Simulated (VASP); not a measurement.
Write the native input for VASP 6.6.1 that does the following.

* Task: single point
* Functional: LDA
* Potentials or basis: VASP PAW LDA potentials, release 64 (Mg, O)
* Cutoff: 520 eV
* k mesh: 9 × 9 × 1
* Occupations: gaussian, width 0.02 eV
* Spin: no spin polarisation
* Dipole correction: yes
* Further INCAR settings: ALGO = Normal; EDIFF = 1e-06; NBANDS = 11; NELMDL = -8

The structure of MgO lies in POSCAR:

```
MgO
1.0
    3.2080000000      0.0000000000      0.0000000000
   -1.6040000000      2.7782094953      0.0000000000
    0.0000000000      0.0000000000     28.0000000000
Mg O
1 1
Direct
    0.3333333333      0.6666666667      0.5025535714
    0.6666666667      0.3333333333      0.4974464286
```

The input as run:

INCAR

```
PREC = Accurate ; ENCUT = 520
EDIFF = 1E-6 ; ISMEAR = 0
SIGMA = 0.02 ; LREAL = False
LASPH = True ; NELM = 120
ALGO = Normal ; ISIF = 2
LWAVE = False ; LCHARG = False
LDIPOL = True ; IDIPOL = 3
DIPOL = 0.5 0.5 0.500 ; NBANDS = 11
GGA_COMPAT = False ; NELMDL = -8
```

KPOINTS

```
Automatic mesh
0
Gamma
  9 9 1
```

Potentials or basis: VASP PAW LDA potentials, release 64 (Mg, O).

Run with:

```console
$ cat potpaw_LDA.64/Mg/POTCAR potpaw_LDA.64/O/POTCAR > POTCAR
$ mpirun -np 1 vasp_std > vasp.out
```

Results of the run:

* Largest force: 0.702 eV/Å
* Band gap on the k mesh: 3.33 eV, indirect (least direct gap 3.59 eV)

It took 44 s on 1 thread of Intel(R) Xeon(R) Platinum 8175M CPU @ 2.50GHz (Skylake/Cascade Lake), on a shared host, peak memory 0.26 GiB.
